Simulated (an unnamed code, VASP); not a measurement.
**One calculation of TaMo2Au2, two programs**

INCAR

```
PREC = Accurate ; ENCUT = 600
EDIFF = 1E-7 ; ISMEAR = 0
SIGMA = 0.1 ; LREAL = F
LASPH = T ; NELM = 80
ALGO = Fast ; ISIF = 3
LWAVE = F ; LCHARG = F
GGA = PE ; IBRION = 2
NSW = 100 ; EDIFFG = -0.01
```

The input KPOINTS:

```
Automatic mesh
0
Gamma
  12 12 4
```

Contents of POSCAR:

```
TaMo2Au2
1.0
    3.0050742308      0.0000000000      0.0000000000
   -1.5025371154      2.6024706241      0.0000000000
    0.0000000000      0.0000000000     11.2196049268
Ta Mo Au
1 2 2
Direct
    0.0000000000      0.0000000000      0.0000000000
    0.6666666667      0.3333333333      0.4193900312
    0.3333333333      0.6666666667      0.5806099688
    0.6666666667      0.3333333333      0.7921992354
    0.3333333333      0.6666666667      0.2078007646
```

Input for the unnamed code:

```yaml
crystal:
  lattice:
    - [3.0050742308, 0.0, 0.0]
    - [-1.5025371154, 2.6024706241, 0.0]
    - [0.0, 0.0, 11.2196049268]
  atoms:
    - { symbol: Ta, position: [0.0, 0.0, 0.0] }
    - { symbol: Mo, position: [0.6666666667, 0.3333333333, 0.4193900312] }
    - { symbol: Mo, position: [0.3333333333, 0.6666666667, 0.5806099688] }
    - { symbol: Au, position: [0.6666666667, 0.3333333333, 0.7921992354] }
    - { symbol: Au, position: [0.3333333333, 0.6666666667, 0.2078007646] }
basis:
  ecutwfc: 420
kpoints:
  mp_grid: { grid: [12, 12, 4] }
hamiltonian:
  xc: pbe
scf:
  occupations: { method: gaussian, width: 0.1 }
output:
  forces: true
  stress: true
  eigenvalues: true
  write_density: true
  write_potential: true
  elf: true
  volumetric_format: npy
relax:
  adjacent_minimum: "off"
  f_tol: 0.01
  max_steps: 80
  cell: { stress_tol: 0.05 }
```

Change from the starting cell: species swapped into the LaAl2Ge2 type (P-3m1, No. 164).

Alike in both runs: task relaxation of cell and atoms; functional PBE; k mesh 12 × 12 × 4; occupations gaussian, width 0.1 eV; no spin polarisation.

|  | VASP | unnamed code |
| --- | --- | --- |
| version | VASP 6.6.1 | unnamed code |
| potentials or method | VASP PAW PBE potentials, release 64 (Ta_pv, Mo_sv, Au) | scalar-relativistic, plane waves, PAW |
| plane-wave cutoff (eV) | 600 | 420 |
| valence electrons in the cell | 61 | 79 |

|  | VASP | unnamed code | unnamed code less VASP |
| --- | --- | --- | --- |
| gap on the k mesh at the Fermi level, each at its own relaxed structure (eV) | none | none | - |
| relaxed volume (Å³/atom) | 17.47 | 17.47 | -0.001 |
| relaxed length of the cell vector where the two differ most in proportion (Å) | 11.287 | 11.285 | -0.0026 |

A gap of «none» marks a metal or a gap that the smearing closes. VASP's potentials hold 61 valence electrons a cell and the unnamed code's 79, so a difference there can come from the potentials and not from the codes.

Neither program's run includes spin-orbit coupling.

How long it took:

- unnamed code: 192 s of wall time on 1 thread of an Arm Neoverse N1, started by `dft run input.yaml --threads 1 --pin off --max-ram 2560MiB --backend cpu --events-out ev --progress --plain --runs-dir out`.

Each time is that of a single run on a host shared with other jobs, which can slow it. The unnamed code's time covers its whole relaxation, of 6 steps. The unnamed code was a development build.
